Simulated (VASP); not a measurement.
# CuRu14 (a cell with a defect) in VASP: notebook, part 2 of 2

VASP 6.6.1.

### 3 Single point, PBEsol

Input file INCAR:

```
SYSTEM = CuRu14
ALGO = Normal
EDIFF = 1E-6
ENCUT = 520
GGA = PS
GGA_COMPAT = .False.
ISIF = 2
ISMEAR = 1
LASPH = .True.
LCHARG = .False.
LREAL = .False.
LWAVE = .False.
NBANDS = 116
NELM = 120
PREC = Accurate
SIGMA = 0.1
```

Input file KPOINTS:

```
k-points
0
Gamma
  4 4 2
  0 0 0
```

Input file POSCAR:

```
CuRu14
1.0
    5.4453429800      0.0000000600      0.0000000000
   -2.7226715400      4.7158053200      0.0000000000
    0.0000000000      0.0000000000      8.5740128100
Ru Cu
14 1
Direct
    0.1702852500      0.3304528400      0.1227550000
    0.3298347000      0.1705780600      0.8766444400
    0.1707654000      0.8316648400      0.1219613800
    0.3218680000      0.6523213600      0.3807038600
    0.1722188700      0.8445813100      0.6280077900
    0.3239010000      0.6550121400      0.8696894300
    0.6686801200      0.3295671200      0.1218719100
    0.8486499900      0.1792596000      0.3805965100
    0.6554765800      0.3274643400      0.6281975000
    0.8455866600      0.1769302900      0.8699537800
    0.6639876500      0.8368747900      0.1306326700
    0.8317883100      0.6675515200      0.3798113800
    0.6653591700      0.8371594300      0.6266575700
    0.8325365000      0.6677928800      0.8734286200
    0.3346339800      0.1658534400      0.3760471400
```

Potentials or basis: VASP PAW PBE potentials, release 64 (Ru_pv, Cu).

The run is started by

```console
> cat potpaw_PBE.64/Ru_pv/POTCAR potpaw_PBE.64/Cu/POTCAR > POTCAR
> mpirun -np 1 vasp_std > vasp.out
```

OUTCAR:

```text
SYSTEM = CuRu14
   EDIFF = 1E-6
   ENCUT = 520
   GGA = PS
   ISIF = 2
   ISMEAR = 1
   LASPH = .True.
   LREAL = .False.
   NELM = 120
   PREC = Accurate

 ion  position               nearest neighbor table
   1  0.170  0.330  0.123-   2 2.59  10 2.65   6 2.66  15 2.67   8 2.68   4 2.68   7 2.72   3 2.72
                            11 2.72  11 2.72   3 2.73   7 2.73
   2  0.330  0.171  0.877-   1 2.59   9 2.63   5 2.63   7 2.64   3 2.64   6 2.65  10 2.65  14 2.72
                            14 2.72  10 2.79   6 2.79
[... 2615 lines left out ...]
     5.445342980  0.000000060  0.000000000     0.183643160  0.106026431  0.000000000
    -2.722671540  4.715805320  0.000000000    -0.000000002  0.212052858  0.000000000
     0.000000000  0.000000000  8.574012810     0.000000000  0.000000000  0.116631503

 POSITION                                       TOTAL-FORCE (eV/Angst)
 -----------------------------------------------------------------------------------
      0.02755      1.55835      1.05250        -0.012417      0.004832     -0.057247
      1.33164      0.80441      7.51636         0.013857     -0.010685      0.109124
     -1.33447      3.92197      1.04570         0.012035     -0.013526     -0.058351
     -0.02338      3.07622      3.26416        -0.021465      0.023609     -0.092052
     -1.36173      3.98288      5.38455         0.028272     -0.008048      0.052436
     -0.01963      3.08891      7.45673        -0.029777      0.010738      0.093478
      2.74389      1.55417      1.04493         0.018979     -0.003474     -0.058921
      4.13313      0.84535      3.26324        -0.034433      0.006455     -0.095757
      2.67772      1.54426      5.38617         0.015828     -0.015068      0.047546
      4.12279      0.83437      7.45899        -0.018095      0.021526      0.086525
      1.33711      3.94654      1.12005        -0.011847      0.004424      0.033001
      2.71185      3.14804      3.25651         0.003649      0.001888      0.026002
      1.34380      3.94788      5.37297        -0.008169      0.003038     -0.007121
      2.71527      3.14918      7.48879         0.027907     -0.013539     -0.022177
      1.37063      0.78213      3.22423         0.015675     -0.012171     -0.056487
 -----------------------------------------------------------------------------------
    total drift:                                0.000038     -0.000044     -0.000136

  FREE ENERGIE OF THE ION-ELECTRON SYSTEM (eV)
  ---------------------------------------------------
  free  energy   TOTEN  =      -142.0144704281 eV

  energy  without entropy=     -142.0111669668  energy(sigma->0) =     -142.01336927
```

OSZICAR:

```text
N       E                     dE             d eps       ncg     rms          rms(c)
DAV:   1     0.303818890999E+04    0.30382E+04   -0.11847E+05  4776   0.208E+03
[... 14 lines left out ...]
DAV:  16    -0.142015745696E+03   -0.13339E-02   -0.96723E-03  6544   0.765E-01    0.311E-01
DAV:  17    -0.142016054803E+03   -0.30911E-03   -0.18031E-03  6824   0.371E-01    0.352E-01
DAV:  18    -0.142014521958E+03    0.15328E-02   -0.39672E-03  6904   0.112E+00    0.780E-02
DAV:  19    -0.142014485457E+03    0.36500E-04   -0.92727E-04  6584   0.451E-01    0.502E-02
DAV:  20    -0.142014478224E+03    0.72338E-05   -0.16655E-04  6560   0.117E-01    0.281E-02
DAV:  21    -0.142014470180E+03    0.80433E-05   -0.31599E-05  6008   0.870E-02    0.827E-03
DAV:  22    -0.142014470428E+03   -0.24793E-06   -0.61450E-06  4648   0.276E-02
   1 F= -.14201447E+03 E0= -.14201337E+03  d E =-.330346E-02
```

Wall time 11 min (1 thread of Intel Xeon Platinum 8488C (Sapphire Rapids), shared host); peak memory 0.52 GiB.

What came out:

| Quantity | Value |
| --- | --- |
| Free energy | -142.0145 eV |
| Pressure | -16.0 GPa |
| Largest force | 0.111 eV/Å |
| Band gap on the k mesh | zero (an odd number of electrons rules out a gap without spin polarisation) |

Forces on the atoms (eV/Å):
```
Ru  -0.012  0.005 -0.057
Ru   0.014 -0.011  0.109
Ru   0.012 -0.014 -0.058
Ru  -0.021  0.024 -0.092
Ru   0.028 -0.008  0.052
Ru  -0.030  0.011  0.093
Ru   0.019 -0.003 -0.059
Ru  -0.034  0.006 -0.096
Ru   0.016 -0.015  0.048
Ru  -0.018  0.022  0.087
Ru  -0.012  0.004  0.033
Ru   0.004  0.002  0.026
Ru  -0.008  0.003 -0.007
Ru   0.028 -0.014 -0.022
Cu   0.016 -0.012 -0.056
```

Levels at points of the mesh, in eV from the Fermi level:
```tsv
k point	band 100	band 101	band 102	band 103	band 104	band 105	band 106	band 107	band 108	band 109
(0.00, 0.00, 0.00)	0.22	0.34	0.46	0.47	0.55	0.64	0.64	0.88	0.99	1.02
(0.50, 0.00, 0.00)	-0.86	-0.75	-0.57	-0.47	-0.29	-0.19	-0.03	0.11	0.18	0.45
(0.00, 0.50, 0.00)	-0.86	-0.75	-0.58	-0.48	-0.28	-0.19	-0.03	0.10	0.18	0.45
(0.50, 0.50, 0.00)	-0.75	-0.71	-0.59	-0.24	-0.22	-0.18	-0.12	0.02	0.27	0.31
(0.00, 0.00, 0.50)	0.12	0.33	0.49	0.70	0.86	0.91	0.94	0.98	0.99	1.09
(0.50, 0.00, 0.50)	-0.66	-0.54	-0.49	-0.42	-0.28	-0.27	-0.15	-0.07	0.06	0.16
(0.00, 0.50, 0.50)	-0.66	-0.54	-0.48	-0.42	-0.28	-0.27	-0.14	-0.07	0.06	0.16
(0.50, 0.50, 0.50)	-0.63	-0.58	-0.47	-0.38	-0.28	-0.15	-0.06	0.06	0.09	0.24
```

Caveat: the k points lie up to 0.37 Å⁻¹ apart, too coarse for converged energies and pressures of a metal; the PAW data sets were made with another functional, which shifts forces and pressure a little.
